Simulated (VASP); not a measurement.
# Hg (R-3m) in VASP: relaxation of cell and atoms with PBE+D3(BJ)

Aim: the relaxation of cell and atoms of Hg with PBE+D3(BJ).

All numbers are computed with VASP 6.6.1; they aren't measurements. Logs are shortened: lines on timing, memory, paths and dates and some standing lists are left out, and cuts for length are marked.

## 1. The cell of the first run

Symmetry: R-3m, No. 166, trigonal system. The conventional cell has a = 4.214 Å, b = 4.214 Å, c = 5.758 Å, α = 90.00°, β = 90.00°, γ = 120.00°. Hg (site symmetry -3m) has 12 Hg at 3.10 to 4.21 Å within 4.3 Å.

## 2. Relaxation of cell and atoms, PBE+D3(BJ)

Contents of INCAR:

```
ALGO = Normal
EDIFF = 1E-7
EDIFFG = -0.005
ENCUT = 550
GGA = PE
GGA_COMPAT = False
IBRION = 2
ISIF = 3
ISMEAR = 0
IVDW = 12
LASPH = True
LCHARG = False
LREAL = False
LWAVE = False
NELM = 120
NELMIN = 4
NSW = 70
PREC = Accurate
SIGMA = 0.1
```

Contents of KPOINTS:

```
k-points
0
Gamma
  12 12 12
```

Contents of POSCAR:

```
Hg
1.0
    2.1071215123      1.2165471723      1.9192242354
   -2.1071215123      1.2165471723      1.9192242354
    0.0000000000     -2.4330943447      1.9192242354
Hg
1
Direct
    0.0000000000      0.0000000000      0.0000000000
```

Potentials or basis: VASP PAW PBE potentials, release 64 (Hg_sv_GW).

The run is started by

```sh
$ cat potpaw_PBE.64/Hg_sv_GW/POTCAR > POTCAR
$ mpirun -np 1 vasp_std > vasp.out
```

OUTCAR:

```text
EDIFF = 1E-7
   EDIFFG = -0.005
   ENCUT = 550
   GGA = PE
   IBRION = 2
   ISIF = 3
   ISMEAR = 0
   IVDW = 12
   LASPH = True
   LREAL = False
   NELM = 120
   NELMIN = 4
   NSW = 70
   PREC = Accurate
 IVDW          = 12

 ion  position               nearest neighbor table
   1  0.000  0.000  0.000-

  LATTYP: Found a trigonal (rhomboedric) cell.
 ALAT       =     3.0989304213
 COS(alpha) =     0.0753326841

  Lattice vectors:

 A1 = (   2.1071215123,   1.2165471723,   1.9192242354)
 A2 = (  -2.1071215123,   1.2165471723,   1.9192242354)
 A3 = (   0.0000000000,  -2.4330943447,   1.9192242354)

Analysis of symmetry for initial positions (statically):
=====================================================================
 Subroutine PRICEL returns:
 Original cell was already a primitive cell.

 Routine SETGRP: Setting up the symmetry group for a
 trigonal (rhombohedral) supercell.

 Subroutine GETGRP returns: Found 12 space group operations
 (whereof 12 operations were pure point group operations)
 out of a pool of 12 trial point group operations.

The static configuration has the point symmetry D_3d.

Analysis of symmetry for dynamics (positions and initial velocities):
=====================================================================
 Subroutine PRICEL returns:
 Original cell was already a primitive cell.

 Routine SETGRP: Setting up the symmetry group for a
 trigonal (rhombohedral) supercell.

 Subroutine GETGRP returns: Found 12 space group operations
 (whereof 12 operations were pure point group operations)
 out of a pool of 12 trial point group operations.

The dynamic configuration has the point symmetry D_3d.

 Subroutine INISYM returns: Found 12 space group operations
 (whereof 12 operations are pure point group operations),
 and found     1 'primitive' translations

----------------------------------------------------------------------------------------

                                     Primitive cell

  volume of cell :      29.5186

  direct lattice vectors                    reciprocal lattice vectors
     2.107121512  1.216547172  1.919224235     0.237290539  0.136999757  0.173681286
    -2.107121512  1.216547172  1.919224235    -0.237290539  0.136999757  0.173681286
     0.000000000 -2.433094345  1.919224235     0.000000000 -0.273999513  0.173681286

  length of vectors
     3.098930421  3.098930421  3.098930421     0.324408573  0.324408573  0.324408573

  position of ions in fractional coordinates (direct lattice)
     0.000000000  0.000000000  0.000000000

  ion indices of the primitive-cell ions
   primitive index   ion index
                 1           1
[... 80 lines left out ...]
   POTIM  = 0.5000    time-step for ionic-motion
   TEBEG  =    0.0;   TEEND  =   0.0 temperature during run
   PSTRESS=    0.0 pullay stress
   NELECT =      20.0000    total number of electrons
   NUPDOWN=      -1.0000    fix difference up-down
   EMIN   =  10.00;   EMAX   =-10.00  energy-range for DOS
   EFERMI =   0.00;   METHOD = LEGACY
   ISMEAR =     0;   SIGMA  =   0.10  broadening in eV -4-tet -1-fermi 0-gaus
   EFERMI_NEDOS =   21; number of points for ismear=-14 and -15
   IALGO  =     38    algorithm
   IMIX   =      4    mixing-type and parameters
     AMIX     =   0.40;   BMIX     =  1.00
     AMIX_MAG =   1.60;   BMIX_MAG =  1.00
  volume/ion in A,a.u.               =      29.52       199.20
  Fermi-wavevector in a.u.,A,eV,Ry     =   1.437870  2.717181 28.129644  2.067471
  Thomas-Fermi vector in A             =   2.556900
   LORBIT       =      0    0 simple, 1 ext, 2 COOP (PROOUT), +10 PAW based schemes
   GGA     = PE    functional components
   LHFCALC =     F    Hartree Fock is set to
   AEXX    =    0.0000 exact exchange contribution
   IVDW    =    12    specifies the selected vdW correction
   LEPSILON=     F    determine dielectric tensor
   LRPA    =     F    only Hartree local field effects (RPA)
 conjugate gradient relaxation of ions
 non-spin polarized calculation
 Gauss-broadening in eV      SIGMA  =   0.10
  energy-cutoff  :      550.00
  volume of cell :       29.52
 maximum number of plane-waves:       878
   NGX = 11   NGY = 11   NGZ = 11

--------------------------------------- Ionic step        1  -------------------------------------------

 number of electron      19.9999990 magnetization

 Free energy of the ion-electron system (eV)
  ---------------------------------------------------
  ext. energy  EPLUGINS =         0.00000000
  ---------------------------------------------------
  free energy    TOTEN  =        -0.17603517 eV

  energy without entropy =       -0.17459724  energy(sigma->0) =       -0.17531620

 E-fermi :   3.9939     XC(G=0):  -9.9380

 val. band max:        3.9359524445   @ k =   0.5000   0.2500   0.0000
 cond. band min:       4.0094358125   @ k =  -0.3333   0.5000   0.3333
 fundamental gap:      0.0734833680
 Fermi energy:         3.9938861505

 k-point     1 :       0.0000    0.0000    0.0000
  band No.  band energies     occupation
      1    -110.8462      2.00000
      2     -59.1714      2.00000
      3     -59.1687      2.00000
      4     -59.1687      2.00000
      5      -3.8055      2.00000
      6      -3.6427      2.00000
      7      -3.6427      2.00000
      8      -1.9589      2.00000
      9      -1.9589      2.00000
     10      -1.9237      2.00000
     11      13.4412      0.00000
     12      13.4412      0.00000
     13      13.5613      0.00000
     14      16.7679      0.00000
[... 501 lines left out ...]
  FREE ENERGIE OF THE ION-ELECTRON SYSTEM (eV)
  ---------------------------------------------------
  free  energy   TOTEN  =        -0.5539841053 eV

  energy  without entropy=       -0.5520500520  energy(sigma->0) =       -0.55301708

[... ionic steps 4 to 11 ...]

--------------------------------------- Ionic step       12  -------------------------------------------

 number of electron      20.0000010 magnetization

------------------------ aborting loop because EDIFF is reached ----------------------------------------
[... 73 lines left out ...]
--------------------------------------- Ionic step       14  -------------------------------------------

 number of electron      20.0000010 magnetization

 Free energy of the ion-electron system (eV)
  ---------------------------------------------------
  ext. energy  EPLUGINS =         0.00000000
  ---------------------------------------------------
  free energy    TOTEN  =        -0.15693149 eV

  energy without entropy =       -0.15523876  energy(sigma->0) =       -0.15608512

 E-fermi :   4.9103     XC(G=0): -10.5440

 val. band max:        4.9010010954   @ k =  -0.4167   0.1667   0.0833
 cond. band min:       4.9630203330   @ k =   0.5000   0.2500   0.0833
 fundamental gap:      0.0620192376
 Fermi energy:         4.9102683816

 k-point     1 :       0.0000    0.0000    0.0000
  band No.  band energies     occupation
      1    -110.0670      2.00000
      2     -58.3857      2.00000
      3     -58.3797      2.00000
      4     -58.3797      2.00000
      5      -3.5383      2.00000
      6      -3.0429      2.00000
      7      -3.0429      2.00000
      8      -1.0826      2.00000
      9      -1.0826      2.00000
     10      -1.0329      2.00000
     11      15.1057      0.00000
     12      15.1057      0.00000
     13      15.1308      0.00000
     14      18.8789      0.00000
[... 423 lines left out ...]
  FREE ENERGIE OF THE ION-ELECTRON SYSTEM (eV)
  ---------------------------------------------------
  free  energy   TOTEN  =        -0.5553959761 eV

  energy  without entropy=       -0.5537032534  energy(sigma->0) =       -0.55454961

 reached required accuracy - stopping structural energy minimisation
```

Run time: 10 min. Hardware: 1 thread of Intel Xeon Platinum 8375C at 2.90GHz (Ice Lake), shared host; peak memory 0.26 GiB.

Results:

| Property | Result |
| --- | --- |
| Free energy | -0.5554 eV |
| Relaxed volume | 26.56 Å³/atom |
| Relaxed cell | a = 3.005 Å, b = 3.005 Å, c = 3.005 Å, α = 82.84°, β = 82.84°, γ = 82.84° |
| Space group after relaxing (to 0.1 Å) | R-3m (No. 166) |
| Energy gained by relaxing | 21.6 meV/atom |
| Ionic steps | 14 |
| Pressure after relaxing | 0.0 GPa |
| Band gap on the k mesh | zero (bands 10 and 11 overlap by 4.41 eV) |
| Dispersion energy per atom | -0.398 eV |

Step by step:
| step | energy change (eV) | largest force (eV/Å) | pressure (GPa) | volume (Å³) |
| --- | --- | --- | --- | --- |
| 1 | 0.0000 | 0.0000 | -2.24 | 29.52 |
| 2 | -0.0173 | 0.0000 | -0.91 | 27.79 |
| 3 | -0.0202 | 0.0000 | -0.14 | 26.92 |
| 4 | -0.0202 | 0.0000 | 0.03 | 26.76 |
| 5 | -0.0202 | 0.0000 | -0.03 | 26.82 |
| 6 | -0.0203 | 0.0000 | -0.07 | 26.81 |
| 7 | -0.0206 | 0.0000 | 0.01 | 26.80 |
| 8 | -0.0211 | 0.0000 | 0.01 | 26.76 |
| 9 | -0.0215 | 0.0000 | -0.05 | 26.68 |
| 10 | -0.0216 | 0.0000 | -0.05 | 26.65 |
| 11 | -0.0216 | 0.0000 | -0.07 | 26.61 |
| 12 | -0.0216 | 0.0000 | -0.08 | 26.63 |
| 13 | -0.0212 | 0.0000 | 0.39 | 26.24 |
| 14 | -0.0216 | 0.0000 | 0.01 | 26.56 |

Final structure:
```
CELL_PARAMETERS angstrom
1.98834 1.14797 1.93929
-1.98834 1.14797 1.93929
0.00000 -2.29593 1.93929
ATOMIC_POSITIONS crystal
Hg 0.00000 0.00000 0.00000
```

Levels at points of the mesh, in eV from the Fermi level:
| k point | band 8 | band 9 | band 10 | band 11 | band 12 | band 13 |
| --- | --- | --- | --- | --- | --- | --- |
| (0.00, 0.00, 0.00) | -5.99 | -5.99 | -5.94 | 10.20 | 10.20 | 10.22 |
| (0.50, 0.00, 0.00) | -6.42 | -5.93 | -2.72 | -1.73 | 12.52 | 12.55 |
| (0.50, 0.50, 0.00) | -6.40 | -5.34 | 0.63 | 0.71 | 2.48 | 7.74 |
| (0.50, 0.50, 0.50) | -5.33 | -5.33 | 2.68 | 3.93 | 5.92 | 5.92 |

Caveat: spin-orbit coupling is left out, which moves the levels of the heavy elements.

The gap in the log of VASP goes by the Fermi energy; the results here count the filled bands.